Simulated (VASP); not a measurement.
# ZnSe (I-4m2) in VASP: notebook

ZnSe is run at these levels: r2SCAN; tasks: single point.

Program: VASP 6.6.1. These are calculated values, not measurements. Logs are shortened: lines on timing, memory, paths and dates and some standing lists are left out, and cuts for length are marked.

## (1) The cell of the first run

It takes space group I-4m2 (No. 119, tetragonal). Conventional cell: a = 3.926 Å, b = 3.926 Å, c = 5.734 Å, α = 90.00°, β = 90.00°, γ = 90.00°. Zn (site symmetry -4m2) has 4 Se at 2.43 Å within 3.2 Å. Se (site symmetry -4m2) has 4 Zn at 2.43 Å within 3.2 Å.

## (2) Single point, r2SCAN (in-plane strain -0.02)

POSCAR

```
ZnSe
1.0
    2.7762711619      2.7762711619      0.0000000000
   -2.7762711619      2.7762711619      0.0000000000
    0.0000000000      2.7762711619      2.8669249142
Zn Se
1 1
Direct
    0.0000000000      0.0000000000      0.0000000000
    0.7500000000      0.2500000000      0.5000000000
```

INCAR.step1

```
  ALGO = Normal
  EDIFF = 1E-4
  ENCUT = 520
  GGA = PE
  ISMEAR = 0
  LASPH = True
  LCHARG = False
  LREAL = False
  LWAVE = True
  NBANDS = 16
  NELM = 100
  PREC = Accurate
  SIGMA = 0.01
```

INCAR.step2

```
  ALGO = Normal
  EDIFF = 1E-6
  ENCUT = 520
  ISIF = 2
  ISMEAR = 0
  ISTART = 1
  LASPH = True
  LCHARG = False
  LMIXTAU = True
  LREAL = False
  LWAVE = False
  METAGGA = R2SCAN
  NBANDS = 16
  NELM = 100
  PREC = Accurate
  SIGMA = 0.01
```

KPOINTS

```
k-points
0
Gamma
  8 8 8
```

Potentials or basis: VASP PAW PBE potentials, release 64 (Zn, Se).

The run is started by

```
$ cat potpaw_PBE.64/Zn/POTCAR potpaw_PBE.64/Se/POTCAR > POTCAR
$ cp INCAR.step1 INCAR
$ mpirun -np 1 vasp_std > vasp.out
$ cp INCAR.step2 INCAR
$ mpirun -np 1 vasp_std > vasp.out
```

OUTCAR:

```text
EDIFF = 1E-6
   ENCUT = 520
   ISIF = 2
   ISMEAR = 0
   ISTART = 1
   LASPH = True
   LREAL = False
   METAGGA = R2SCAN
   NELM = 100
   PREC = Accurate

 ion  position               nearest neighbor table
   1  0.000  0.000  0.000-   2 2.43   2 2.43   2 2.43   2 2.43
   2  0.750  0.250  0.500-   1 2.43   1 2.43   1 2.43   1 2.43

  LATTYP: Found a body centered tetragonal cell.
 ALAT       =     3.9262403300
 C/A-ratio  =     1.4603919644

  Lattice vectors:

 A1 = (   2.7762711619,   0.0000000000,  -2.8669249142)
 A2 = (  -2.7762711619,   0.0000000000,  -2.8669249142)
 A3 = (   0.0000000000,   2.7762711619,   2.8669249142)

Analysis of symmetry for initial positions (statically):
=====================================================================
 Subroutine PRICEL returns:
 Original cell was already a primitive cell.

 Routine SETGRP: Setting up the symmetry group for a
 body centered tetragonal supercell.

 Subroutine GETGRP returns: Found  8 space group operations
 (whereof  8 operations were pure point group operations)
 out of a pool of 16 trial point group operations.

The static configuration has the point symmetry D_2d.

Analysis of symmetry for dynamics (positions and initial velocities):
=====================================================================
 Subroutine PRICEL returns:
 Original cell was already a primitive cell.

 Routine SETGRP: Setting up the symmetry group for a
 body centered tetragonal supercell.

 Subroutine GETGRP returns: Found  8 space group operations
 (whereof  8 operations were pure point group operations)
 out of a pool of 16 trial point group operations.

The dynamic configuration has the point symmetry D_2d.

 Subroutine INISYM returns: Found  8 space group operations
 (whereof  8 operations are pure point group operations),
 and found     1 'primitive' translations

----------------------------------------------------------------------------------------

                                     Primitive cell

  volume of cell :      44.1947

  direct lattice vectors                    reciprocal lattice vectors
     2.776271162  2.776271162  0.000000000     0.180097682  0.180097682 -0.174402893
    -2.776271162  2.776271162  0.000000000    -0.180097682  0.180097682 -0.174402893
     0.000000000  2.776271162  2.866924914     0.000000000  0.000000000  0.348805787

  length of vectors
     3.926240330  3.926240330  3.990857054     0.308685470  0.308685470  0.348805787

  position of ions in fractional coordinates (direct lattice)
     0.000000000  0.000000000  0.000000000
     0.750000000  0.250000000  0.500000000

  ion indices of the primitive-cell ions
   primitive index   ion index
                 1           1
                 2           2

----------------------------------------------------------------------------------------

 KPOINTS: k-points

Automatic generation of k-mesh.
 Grid dimensions read from file:
 generate k-points for:    8    8    8

 Generating k-lattice:

  Cartesian coordinates                     Fractional coordinates (reciprocal lattice)
     0.022512210  0.022512210 -0.021800362     0.125000000  0.000000000 -0.000000000
    -0.022512210  0.022512210 -0.021800362     0.000000000  0.125000000 -0.000000000
     0.000000000  0.000000000  0.043600723     0.000000000  0.000000000  0.125000000

  Length of vectors
     0.038585684  0.038585684  0.043600723

  Shift w.r.t. Gamma in fractional coordinates (k-lattice)
     0.000000000  0.000000000  0.000000000

 Subroutine IBZKPT returns following result:
 ===========================================

 Found     59 irreducible k-points:

 Following reciprocal coordinates:
            Coordinates               Weight
  0.000000  0.000000  0.000000      1.000000
  0.125000  0.000000 -0.000000      8.000000
  0.250000  0.000000 -0.000000      8.000000
  0.375000  0.000000 -0.000000      8.000000
  0.500000  0.000000 -0.000000      4.000000
  0.125000  0.125000 -0.000000      8.000000
[... 16 lines left out ...]
  0.250000  0.000000  0.125000      4.000000
  0.375000  0.000000  0.125000      8.000000
 [... further k-points ...]
   k-points           NKPTS =     59   k-points in BZ     NKDIM =     59   number of bands    NBANDS=     16
   number of dos      NEDOS =    301   number of ions     NIONS =      2
   total plane-waves  NPLWV =  27000
   dimension x,y,z NGX =    30 NGY =   30 NGZ =   30
   dimension x,y,z NGXF=    60 NGYF=   60 NGZF=   60
   ions per type =               1   1
   NGX,Y,Z   is equivalent  to a cutoff of  12.70, 12.70, 12.50 a.u.
   NGXF,Y,Z  is equivalent  to a cutoff of  25.41, 25.41, 24.99 a.u.
 SYSTEM =  unknown system
   PREC   = accura    normal or accurate (medium, high low for compatibility)
   ISTART =      1    job   : 0-new  1-cont  2-samecut
   ICHARG =      0    charge: 1-file 2-atom 10-const
   ISPIN  =      1    spin polarized calculation?
   LNONCOLLINEAR =      F non collinear calculations
   LSORBIT =      F    spin-orbit coupling
   LASPH  =      T    aspherical Exc in radial PAW
   ENCUT  =  520.0 eV  38.22 Ry    6.18 a.u.   7.30  7.30  7.42*2*pi/ulx,y,z
   NELM   =    100;   NELMIN=  2; NELMDL=  0     # of ELM steps
   EDIFF  = 0.1E-05   stopping-criterion for ELM
   LREAL  =      F    real-space projection
   EDIFFG = 0.1E-04   stopping-criterion for IOM
   NSW    =      0    number of steps for IOM
   IBRION =     -1    ionic relax: 0-MD 1-quasi-New 2-CG
   NFREE  =      0    steps in history (QN), initial steepest desc. (CG)
   ISIF   =      2    stress and relaxation
   ISYM   =      2    0-nonsym 1-usesym 2-fastsym
   POTIM  = 0.5000    time-step for ionic-motion
   TEBEG  =    0.0;   TEEND  =   0.0 temperature during run
   PSTRESS=    0.0 pullay stress
   NELECT =      18.0000    total number of electrons
   NUPDOWN=      -1.0000    fix difference up-down
   EMIN   =  10.00;   EMAX   =-10.00  energy-range for DOS
   EFERMI =   0.00;   METHOD = LEGACY
   ISMEAR =     0;   SIGMA  =   0.01  broadening in eV -4-tet -1-fermi 0-gaus
   EFERMI_NEDOS =   21; number of points for ismear=-14 and -15
   IALGO  =     38    algorithm
   IMIX   =      4    mixing-type and parameters
     AMIX     =   0.40;   BMIX     =  1.00
     AMIX_MAG =   1.60;   BMIX_MAG =  1.00
  volume/ion in A,a.u.               =      22.10       149.12
  Fermi-wavevector in a.u.,A,eV,Ry     =   1.213507  2.293196 20.035931  1.472599
  Thomas-Fermi vector in A             =   2.348957
   LORBIT       =      0    0 simple, 1 ext, 2 COOP (PROOUT), +10 PAW based schemes
   METAGGA = R2SCAN    functional components
   LHFCALC =     F    Hartree Fock is set to
   AEXX    =    0.0000 exact exchange contribution
   IVDW    =     0    specifies the selected vdW correction
   LEPSILON=     F    determine dielectric tensor
   LRPA    =     F    only Hartree local field effects (RPA)
 non-spin polarized calculation
 Gauss-broadening in eV      SIGMA  =   0.01
  energy-cutoff  :      520.00
  volume of cell :       44.19
 maximum number of plane-waves:      1211
 NGX is ok and might be reduce to    30

 number of electron      17.9999987 magnetization

 Free energy of the ion-electron system (eV)
  ---------------------------------------------------
  ext. energy  EPLUGINS =         0.00000000
  ---------------------------------------------------
  free energy    TOTEN  =       -24.89748627 eV

  energy without entropy =      -24.89748627  energy(sigma->0) =      -24.89748627

 E-fermi :   1.7358     XC(G=0): -10.0650

 val. band max:        1.5992583549   @ k =   0.0000   0.0000   0.0000
 cond. band min:       3.5479974092   @ k =   0.0000   0.0000   0.0000
 fundamental gap:      1.9487390543
 Fermi energy:         1.7357856080

 k-point     1 :       0.0000    0.0000    0.0000
  band No.  band energies     occupation
      1     -12.3557      2.00000
      2      -5.2575      2.00000
      3      -5.2418      2.00000
      4      -5.2417      2.00000
      5      -4.8140      2.00000
      6      -4.8077      2.00000
[... 8 lines left out ...]
     15      13.3153      0.00000
     16      13.9493      0.00000

 k-point     2 :       0.1250    0.0000   -0.0000
  band No.  band energies     occupation
      1     -12.2455      2.00000
      2      -5.2453      2.00000
      3      -5.2294      2.00000
      4      -5.2234      2.00000
      5      -4.8146      2.00000
      6      -4.8100      2.00000
[... 8 lines left out ...]
     15      13.0500      0.00000
     16      13.1959      0.00000

 k-point     3 :       0.2500    0.0000   -0.0000
  band No.  band energies     occupation
      1     -11.9587      2.00000
      2      -5.2010      2.00000
      3      -5.1820      2.00000
      4      -5.1771      2.00000
      5      -4.8110      2.00000
      6      -4.8104      2.00000
[... 8 lines left out ...]
     15      12.6798      0.00000
     16      13.0412      0.00000

 k-point     4 :       0.3750    0.0000   -0.0000
  band No.  band energies     occupation
      1     -11.6351      2.00000
      2      -5.1669      2.00000
      3      -5.1470      2.00000
      4      -4.9692      2.00000
      5      -4.8033      2.00000
      6      -4.7955      2.00000
[... 8 lines left out ...]
     15      13.7697      0.00000
     16      13.9315      0.00000

 k-point     5 :       0.5000    0.0000   -0.0000
  band No.  band energies     occupation
      1     -11.4873      2.00000
      2      -5.1566      2.00000
      3      -5.1351      2.00000
      4      -4.7967      2.00000
      5      -4.7887      2.00000
      6      -4.6454      2.00000
[... 8 lines left out ...]
     15      15.3534      0.00000
     16      15.6126      0.00000

 k-point     6 :       0.1250    0.1250   -0.0000
  band No.  band energies     occupation
      1     -12.0781      2.00000
      2      -5.2267      2.00000
      3      -5.2092      2.00000
      4      -5.1860      2.00000
      5      -4.8236      2.00000
      6      -4.8032      2.00000
[... 8 lines left out ...]
     15      12.8554      0.00000
     16      14.3918      0.00000

 k-point     7 :       0.2500    0.1250   -0.0000
  band No.  band energies     occupation
      1     -11.7749      2.00000
      2      -5.1729      2.00000
      3      -5.1521      2.00000
      4      -5.1144      2.00000
      5      -4.8230      2.00000
      6      -4.7934      2.00000
[... 8 lines left out ...]
     15      13.6727      0.00000
     16      14.8185      0.00000

 k-point     8 :       0.3750    0.1250   -0.0000
  band No.  band energies     occupation
      1     -11.4993      2.00000
      2      -5.1459      2.00000
      3      -5.1261      2.00000
      4      -4.8654      2.00000
      5      -4.8042      2.00000
      6      -4.7590      2.00000
[... 8 lines left out ...]
     15      13.7195      0.00000
     16      15.4161      0.00000

 k-point     9 :       0.5000    0.1250    0.0000
  band No.  band energies     occupation
      1     -11.4459      2.00000
      2      -5.1450      2.00000
      3      -5.1198      2.00000
      4      -4.8508      2.00000
      5      -4.7887      2.00000
      6      -4.6642      2.00000
[... 8 lines left out ...]
     15      14.9372      0.00000
     16      15.5378      0.00000
[... 172 lines left out ...]
 k-point    19 :       0.5000    0.3750   -0.0000
  band No.  band energies     occupation
      1     -11.2233      2.00000
      2      -5.1847      2.00000
      3      -4.9979      2.00000
      4      -4.9615      2.00000
      5      -4.7661      2.00000
      6      -4.6289      2.00000
[... 8 lines left out ...]
     15      15.8620      0.00000
     16      16.8916      0.00000

 k-point    20 :      -0.3750    0.3750    0.0000
  band No.  band energies     occupation
      1     -11.3737      2.00000
      2      -5.2268      2.00000
      3      -5.0319      2.00000
      4      -5.0008      2.00000
      5      -4.7720      2.00000
      6      -4.7533      2.00000
[... 8 lines left out ...]
     15      15.4324      0.00000
     16      18.2610      0.00000

 k-point    21 :       0.5000    0.5000   -0.0000
  band No.  band energies     occupation
      1     -11.1716      2.00000
      2      -5.2083      2.00000
      3      -4.9801      2.00000
      4      -4.9464      2.00000
      5      -4.7560      2.00000
      6      -4.6069      2.00000
[... 8 lines left out ...]
     15      16.0368      0.00000
     16      16.6470      0.00000

 k-point    22 :       0.0000    0.0000    0.1250
  band No.  band energies     occupation
      1     -12.2144      2.00000
      2      -5.2651      2.00000
      3      -5.2077      2.00000
      4      -5.2077      2.00000
      5      -4.8271      2.00000
      6      -4.8007      2.00000
[... 8 lines left out ...]
     15      13.5523      0.00000
     16      14.1696      0.00000

 k-point    23 :       0.2500    0.0000    0.1250
  band No.  band energies     occupation
      1     -12.0711      2.00000
      2      -5.2297      2.00000
      3      -5.2012      2.00000
      4      -5.1958      2.00000
      5      -4.8219      2.00000
      6      -4.8016      2.00000
[... 8 lines left out ...]
     15      12.9763      0.00000
     16      14.2821      0.00000

 k-point    24 :       0.3750    0.0000    0.1250
  band No.  band energies     occupation
      1     -11.7660      2.00000
      2      -5.1737      2.00000
      3      -5.1574      2.00000
      4      -5.1168      2.00000
      5      -4.8249      2.00000
      6      -4.7826      2.00000
[... 8 lines left out ...]
     15      13.6420      0.00000
     16      14.6901      0.00000

 [... further k-points ...]

------------------------ aborting loop because EDIFF is reached ----------------------------------------

  FORCE on cell =-STRESS in cart. coord.  units (eV):
  Direction    XX          YY          ZZ          XY          YZ          ZX
  --------------------------------------------------------------------------------------
  -------------------------------------------------------------------------------------
  Total        0.6859578      0.6859578      0.3287774      0.0000000      0.0000000      0.0000000
  in kB       24.8678324     24.8678324     11.9190709      0.0000000      0.0000000      0.0000000
  external PRESSURE =      20.5515785 kB  Pullay stress =       0.0000000 kB

 VOLUME and BASIS-vectors are now :
 -----------------------------------------------------------------------------
  energy-cutoff  :      520.00
  volume of cell :       44.19
      direct lattice vectors                 reciprocal lattice vectors
     2.776271162  2.776271162  0.000000000     0.180097682  0.180097682 -0.174402893
    -2.776271162  2.776271162  0.000000000    -0.180097682  0.180097682 -0.174402893
     0.000000000  2.776271162  2.866924914     0.000000000  0.000000000  0.348805787

 POSITION                                       TOTAL-FORCE (eV/Angst)
 -----------------------------------------------------------------------------------
      0.00000      0.00000      0.00000        -0.000000     -0.000000      0.000000
      1.38814      4.16441      1.43346         0.000000      0.000000      0.000000
 -----------------------------------------------------------------------------------
    total drift:                               -0.000049     -0.000000     -0.000000

  FREE ENERGIE OF THE ION-ELECTRON SYSTEM (eV)
  ---------------------------------------------------
  free  energy   TOTEN  =       -24.8974862679 eV

  energy  without entropy=      -24.8974862679  energy(sigma->0) =      -24.89748627
```

It took 4.1 min on 1 thread of Intel Xeon Platinum 8259CL at 2.50GHz (Skylake/Cascade Lake), shared host; peak memory 0.19 GiB.

What came out:

| Item | Value |
| --- | --- |
| Free energy | -24.8975 eV |
| Pressure | 2.1 GPa |
| Band gap on the k mesh | 1.95 eV |

Stress tensor (GPa, compression positive):
```
2.49 0.00 0.00
0.00 2.49 0.00
0.00 0.00 1.19
```

Caveat: the cell differs from its parent crystal (in-plane strain -0.02); the PAW data sets were made with another functional, which shifts forces and pressure a little.

(Continued in part 2 of 2.)
